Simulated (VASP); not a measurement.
# AlAs in VASP: single point with PBE

Aim: the single point of AlAs with PBE.

All numbers are computed with VASP 6.6.1; they aren't measurements. Logs are shortened: lines on timing, memory, paths and dates and some standing lists are left out, and cuts for length are marked.

## (1) The cell of the first run

The cell holds a slab with vacuum, 18 atoms: a = 4.050 Å, b = 5.728 Å, c = 36.339 Å, α = 90.00°, β = 90.00°, γ = 90.00°.

## (2) Single point, PBE

INCAR reads:

```
SYSTEM = AlAs
ALGO     = Normal         ! electronic algorithm
DIPOL    = 0.5 0.5 0.385
EDIFF    = 1E-6           ! SCF threshold, eV
ENCUT    = 400            ! plane-wave cutoff, eV
GGA      = PE             ! functional
GGA_COMPAT= .False.      
IDIPOL   = 3            
ISIF     = 2              ! what is computed and relaxed
ISMEAR   = 0              ! smearing method
LASPH    = .True.         ! aspherical terms in the spheres
LCHARG   = .True.         ! write CHGCAR
LDIPOL   = .True.       
LELF     = .True.         ! ELF
LREAL    = .False.        ! projectors in reciprocal space
LVACPOTAV= .True.       
LVHAR    = .True.       
LWAVE    = .False.        ! write WAVECAR
NBANDS   = 51             ! bands
NELM     = 120            ! most SCF steps
NELMDL   = -8           
PREC     = Accurate       ! precision mode
SIGMA    = 0.05           ! smearing width, eV
```

KPOINTS reads:

```
k-points
0
Gamma
  8 6 1
  0 0 0
```

POSCAR reads:

```
AlAs
1.0
    4.0501042810      0.0000000000      0.0000000000
    0.0000000000      5.7277124277      0.0000000000
    0.0000000000      0.0000000000     36.3388616390
Al As
9 9
Direct
    0.0000000000      0.0701883298      0.1753832036
    0.5000000000      0.4894274334      0.2147023630
    0.0000000000     -0.0051640413      0.2738823564
    0.5000000000      0.4945801271      0.3283966400
    0.0000000000     -0.0044866371      0.3850347428
    0.5000000000      0.4956684668      0.4399507197
    1.0000000000     -0.0045333174      0.4967853761
    0.5000000000      0.4998626131      0.5501551928
    0.0000000000     -0.0335892033      0.6121395698
    0.5000000000      0.2734679877      0.1554290631
    0.0000000000      0.7406497311      0.2180438129
    0.5000000000      0.2475184623      0.2723014413
    0.0000000000      0.7447087577      0.3293928943
    0.5000000000      0.2454651319      0.3842954226
    1.0000000000      0.7455608809      0.4408146089
    0.5000000000      0.2441177451      0.4954805270
    0.0000000000      0.7462739304      0.5527447377
    0.5000000000      0.2452959048      0.6055165953
```

Potentials or basis: VASP PAW PBE potentials, release 64 (Al, As).

Launch:

```console
> cat potpaw_PBE.64/Al/POTCAR potpaw_PBE.64/As/POTCAR > POTCAR
> mpirun -np 1 vasp_std > vasp.out
```

OUTCAR:

```text
SYSTEM = AlAs
   EDIFF = 1E-6
   ENCUT = 400
   GGA = PE
   ISIF = 2
   ISMEAR = 0
   LASPH = .True.
   LREAL = .False.
   NELM = 120
   NELMDL = -8
   PREC = Accurate

 ion  position               nearest neighbor table
   1  0.000  0.070  0.175-  11 2.44  10 2.45  10 2.45
   2  0.500  0.489  0.215-  10 2.48  11 2.49  11 2.49  12 2.51
   3  0.000  0.995  0.274-  13 2.47  12 2.49  12 2.49  11 2.50
   4  0.500  0.495  0.328-  13 2.48  13 2.48  12 2.48  14 2.48
   5  0.000  0.996  0.385-  14 2.48  14 2.48  13 2.48  15 2.48
   6  0.500  0.496  0.440-  14 2.48  16 2.48  15 2.48  15 2.48
   7  0.000  0.995  0.497-  16 2.48  16 2.48  17 2.48  15 2.49
   8  0.500  0.500  0.550-  16 2.47  17 2.47  17 2.47  18 2.48
   9  0.000  0.966  0.612-  17 2.50  18 2.59  18 2.59
  10  0.500  0.273  0.155-   1 2.45   1 2.45   2 2.48
  11  0.000  0.741  0.218-   1 2.44   2 2.49   2 2.49   3 2.50
  12  0.500  0.248  0.272-   4 2.48   3 2.49   3 2.49   2 2.51
  13  0.000  0.745  0.329-   3 2.47   5 2.48   4 2.48   4 2.48
  14  0.500  0.245  0.384-   6 2.48   5 2.48   5 2.48   4 2.48
  15  0.000  0.746  0.441-   6 2.48   6 2.48   5 2.48   7 2.49
  16  0.500  0.244  0.495-   8 2.47   7 2.48   7 2.48   6 2.48
  17  0.000  0.746  0.553-   8 2.47   8 2.47   7 2.48   9 2.50
  18  0.500  0.245  0.606-   8 2.48   9 2.59   9 2.59

  LATTYP: Found a simple orthorhombic cell.
 ALAT       =     4.0501042810
 B/A-ratio  =     1.4142135684
 C/A-ratio  =     8.9723274064

  Lattice vectors:

 A1 = (   4.0501042810,   0.0000000000,   0.0000000000)
 A2 = (   0.0000000000,   5.7277124277,   0.0000000000)
 A3 = (   0.0000000000,   0.0000000000,  36.3388616390)

Analysis of symmetry for initial positions (statically):
=====================================================================
 Subroutine PRICEL returns:
 Original cell was already a primitive cell.

 Routine SETGRP: Setting up the symmetry group for a
 simple orthorhombic supercell.

 Subroutine GETGRP returns: Found  2 space group operations
 (whereof  2 operations were pure point group operations)
 out of a pool of  8 trial point group operations.

The static configuration has the point symmetry C_1h.

Analysis of symmetry for dynamics (positions and initial velocities):
=====================================================================
 Subroutine PRICEL returns:
 Original cell was already a primitive cell.

 Routine SETGRP: Setting up the symmetry group for a
 simple orthorhombic supercell.

 Subroutine GETGRP returns: Found  2 space group operations
[... 140 lines left out ...]
   PSTRESS=    0.0 pullay stress
   NELECT =      72.0000    total number of electrons
   NUPDOWN=      -1.0000    fix difference up-down
   EMIN   =  10.00;   EMAX   =-10.00  energy-range for DOS
   EFERMI =   0.00;   METHOD = LEGACY
   ISMEAR =     0;   SIGMA  =   0.05  broadening in eV -4-tet -1-fermi 0-gaus
   EFERMI_NEDOS =   21; number of points for ismear=-14 and -15
   IALGO  =     38    algorithm
   IMIX   =      4    mixing-type and parameters
     AMIX     =   0.40;   BMIX     =  1.00
     AMIX_MAG =   1.60;   BMIX_MAG =  1.00
  volume/ion in A,a.u.               =      46.83       316.04
  Fermi-wavevector in a.u.,A,eV,Ry     =   0.720963  1.362422  7.072133  0.519787
  Thomas-Fermi vector in A             =   1.810549
   LORBIT       =      0    0 simple, 1 ext, 2 COOP (PROOUT), +10 PAW based schemes
   GGA     = PE    functional components
   LHFCALC =     F    Hartree Fock is set to
   AEXX    =    0.0000 exact exchange contribution
   IVDW    =     0    specifies the selected vdW correction
   LEPSILON=     F    determine dielectric tensor
   LRPA    =     F    only Hartree local field effects (RPA)
 non-spin polarized calculation
 Gauss-broadening in eV      SIGMA  =   0.05
  energy-cutoff  :      400.00
  volume of cell :      842.98
 maximum number of plane-waves:     15386
 NGX is ok and might be reduce to    28
   NGX = 13   NGY = 19   NGZ =119

 number of electron      72.0000006 magnetization

 dipolmoment           0.000000      0.000000     -0.040552 electrons x Angstroem

 Free energy of the ion-electron system (eV)
  ---------------------------------------------------
  ext. energy  EPLUGINS =         0.00000000
  ---------------------------------------------------
  free energy    TOTEN  =       -81.12326319 eV

  energy without entropy =      -81.12326315  energy(sigma->0) =      -81.12326317

 E-fermi :  -0.2383     XC(G=0):  -4.9177

 val. band max:       -0.3991283891   @ k =   0.0000   0.0000   0.0000
 cond. band min:      -0.0777394200   @ k =   0.5000   0.5000   0.0000
 fundamental gap:      0.3213889691
 Fermi energy:        -0.2382847918

 k-point     1 :       0.0000    0.0000    0.0000
  band No.  band energies     occupation
      1     -12.3690      2.00000
      2     -12.1519      2.00000
      3     -11.8255      2.00000
      4     -11.4142      2.00000
      5     -10.9915      2.00000
      6     -10.7036      2.00000
[... 1009 lines left out ...]
     47       3.4909      0.00000
     48       3.5421      0.00000
 [bands above 48 left out]

------------------------ aborting loop because EDIFF is reached ----------------------------------------

  FORCE on cell =-STRESS in cart. coord.  units (eV):
  Direction    XX          YY          ZZ          XY          YZ          ZX
  --------------------------------------------------------------------------------------
  -------------------------------------------------------------------------------------
  Total       -2.6257272     -3.1606831      0.1396020      0.0000000      1.8109051      0.0000000
  in kB       -4.9904701     -6.0072098      0.2653282      0.0000000      3.4418153      0.0000000
  external PRESSURE =      -3.5774505 kB  Pullay stress =       0.0000000 kB

 VOLUME and BASIS-vectors are now :
 -----------------------------------------------------------------------------
  energy-cutoff  :      400.00
  volume of cell :      842.98
      direct lattice vectors                 reciprocal lattice vectors
     4.050104281  0.000000000  0.000000000     0.246907223  0.000000000  0.000000000
     0.000000000  5.727712428  0.000000000     0.000000000  0.174589771  0.000000000
     0.000000000  0.000000000 36.338861639     0.000000000  0.000000000  0.027518749

 POSITION                                       TOTAL-FORCE (eV/Angst)
 -----------------------------------------------------------------------------------
      0.00000      0.40202      6.37323         0.000000      0.005596      0.007531
      2.02505      2.80330      7.80204         0.000000     -0.009795      0.009185
      0.00000      5.69813      9.95257         0.000000      0.018673      0.001705
      2.02505      2.83281     11.93356         0.000000     -0.022692      0.005536
      0.00000      5.70201     13.99172         0.000000      0.051347     -0.005906
      2.02505      2.83905     15.98731         0.000000     -0.086597      0.008656
[... 10 lines left out ...]
      0.00000      4.27444     20.08611         0.000000     -0.439367      0.366209
      2.02505      1.40498     22.00378         0.000000     -1.003094      1.453270
 -----------------------------------------------------------------------------------
    total drift:                                0.000000      0.001150     -0.000142

  FREE ENERGIE OF THE ION-ELECTRON SYSTEM (eV)
  ---------------------------------------------------
  free  energy   TOTEN  =       -81.1232631873 eV

  energy  without entropy=      -81.1232631479  energy(sigma->0) =      -81.12326317

 vacuum level on the upper side and lower side of the slab         4.206         4.522
```

Run time: 24 min. Hardware: 1 thread of Intel Xeon Platinum 8259CL at 2.50GHz (Skylake/Cascade Lake), shared host; peak memory 0.81 GiB.

Results:

- Free energy: -81.1233 eV
- Largest force: 2.365 eV/Å
- Band gap on the k mesh: 0.32 eV (least direct gap 0.43 eV)

Forces in eV/Å, atoms in the order of the input:
```
Al   0.000  0.006  0.008
Al   0.000 -0.010  0.009
Al   0.000  0.019  0.002
Al   0.000 -0.023  0.006
Al   0.000  0.051 -0.006
Al   0.000 -0.087  0.009
Al   0.000  0.229 -0.115
Al   0.000 -0.470 -0.022
Al   0.000  1.773 -1.565
As   0.000  0.009 -0.035
As   0.000 -0.012  0.000
As   0.000  0.001 -0.012
As   0.000 -0.013  0.008
As   0.000  0.006 -0.031
As   0.000 -0.049  0.042
As   0.000  0.012 -0.115
As   0.000 -0.439  0.366
As   0.000 -1.003  1.453
```
